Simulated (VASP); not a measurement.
Crystal: In2BiSb.

```
Sb Bi In
1.0
     2.38869    1.37911    7.79421
    -2.38869    1.37911    7.79421
     0.00000   -2.75822    7.79421
Sb Bi In
1 1 2
Direct
  0.99977 0.99977 0.99977
  0.50017 0.50017 0.50017
  0.62688 0.62688 0.62688
  0.12318 0.12318 0.12318
```

This cell differs from its parent crystal: strain +1.5%.

Base run:

| Property | Result |
| --- | --- |
| Program | VASP 6.6.1 |
| Functional | r2SCAN |
| Potentials or basis | VASP PAW PBE potentials, release 64 (Sb, Bi_d, In_d) |
| Cutoff | 520 eV |
| k mesh | 6 × 6 × 6 |
| Occupations | fermi-dirac, width 0.02 eV |
| Spin | no spin polarisation |

Its results: band gap on the k mesh zero (filled and empty bands touch); pressure -1.6 GPa.

The run is repeated on the same cell with these changes: functional from r2SCAN to PBE. What comes out?

Band gap on the k mesh zero (filled and empty bands touch); pressure -0.2 GPa.

Caveats: spin-orbit coupling is left out, which moves the levels of the heavy elements; the PAW data sets were made with another functional, which shifts forces and pressure a little (at least some runs).

Wall-clock times with 4 atoms in the input: PBE single point, 3.6 min; r2SCAN single point, 16 min. They ran on one MPI rank of Intel Xeon 6975P-C (Granite Rapids). Launch command: `mpirun -np 1 vasp_std > vasp.out`. Each time covers all that its run computed. The hosts were shared, so the times are rough.
